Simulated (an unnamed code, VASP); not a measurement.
**Hf3Ta2O in VASP and in the unnamed code**

The input INCAR:

```
ALGO = Normal ; EDIFF = 1E-6
ENCUT = 520 ; GGA = PE
ISIF = 2 ; ISMEAR = 0
ISPIN = 2 ; LASPH = T
LCHARG = F ; LMAXMIX = 4
LORBIT = 11 ; LREAL = F
LWAVE = F ; MAGMOM = 0 0 0 1 1 0
NBANDS = 42 ; NELM = 150
PREC = Accurate ; SIGMA = 0.1
```

Contents of KPOINTS:

```
k-points
0
Gamma
  4 4 4
```

POSCAR

```
Hf3Ta2O
1.0
    0.0000000000      3.9906770500      4.8551199800
    3.1711874100      0.0000000000      4.8551199800
    3.1711874100      3.9906770500      0.0000000000
Hf Ta O
3 2 1
Direct
    0.5000000000      0.0000000000      0.5000000000
    0.0000000000      0.5000000000      0.0000000000
    0.5000000000      0.5000000000      0.5000000000
    0.5000000000      0.5000000000      0.0000000000
    0.0000000000      0.0000000000      0.5000000000
    0.0000000000      0.0000000000      0.0000000000
```

Input for the unnamed code:

```yaml
crystal:
  lattice:
    - [0.0, 3.99067705, 4.85511998]
    - [3.17118741, 0.0, 4.85511998]
    - [3.17118741, 3.99067705, 0.0]
  atoms:
    - { symbol: Hf, position: [0.5, 0.0, 0.5] }
    - { symbol: Hf, position: [0.0, 0.5, 0.0] }
    - { symbol: Hf, position: [0.5, 0.5, 0.5] }
    - { symbol: Ta, position: [0.5, 0.5, 0.0], spin: 1.0 }
    - { symbol: Ta, position: [0.0, 0.0, 0.5], spin: 1.0 }
    - { symbol: O, position: [0.0, 0.0, 0.0] }
basis:
  ecutwfc: 420
kpoints:
  mp_grid: { grid: [4, 4, 4] }
hamiltonian:
  xc: pbe
scf:
  occupations: { method: gaussian, width: 0.1 }
  lower_state_search: "off"
output:
  forces: true
  stress: true
  eigenvalues: true
  populations: true
magnetization:
  spin_polarized: true
```

Alike in both runs: task single point; functional PBE; k mesh 4 × 4 × 4; occupations gaussian, width 0.1 eV; collinear spin.

|  | VASP | unnamed code |
| --- | --- | --- |
| version | VASP 6.6.1 | unnamed code |
| potentials or method | VASP PAW PBE potentials, release 64 (Hf_pv, Ta_pv, O) | scalar-relativistic, plane waves, PAW |
| plane-wave cutoff (eV) | 520 | 420 |
| valence electrons in the cell | 58 | 110 |

```tsv
	VASP	unnamed code	unnamed code less VASP
gap on the k mesh at the Fermi level (eV)	none	none	-
pressure (GPa)	-0.6	-0.4	+0.25
traceless stress, the component that is largest in VASP (GPa)	3.23	3.36	+0.125
net moment per atom (μB)	0.00	0.00	0.000
```

A gap of «none» marks a metal or a gap that the smearing closes. With one functional, cell and mesh, what is left measures potentials, basis and numerics. VASP's potentials hold 58 valence electrons a cell and the unnamed code's 110, so a difference there can come from the potentials and not from the codes. The unnamed code's warnings: seeded moment not kept.

Spin-orbit coupling is off throughout.

Cost of the runs:

|  | VASP | unnamed code |
| --- | --- | --- |
| wall time | not given | 38 s |
| run on | 1 core | 1 thread |
| processor | Intel Xeon Platinum 8488C (Sapphire Rapids) | Arm Neoverse V2 |
| launch command | `mpirun -np 1 vasp_std > vasp.out` | `dft run input.yaml --threads 1 --pin off --max-ram 2560MiB --backend cpu --events-out ev --progress --plain --runs-dir out` |

Each time is that of a single run on a shared host, so it is rough. A run may also have computed things that aren't shown. The unnamed code was a development build. These times show the scale of the cost.
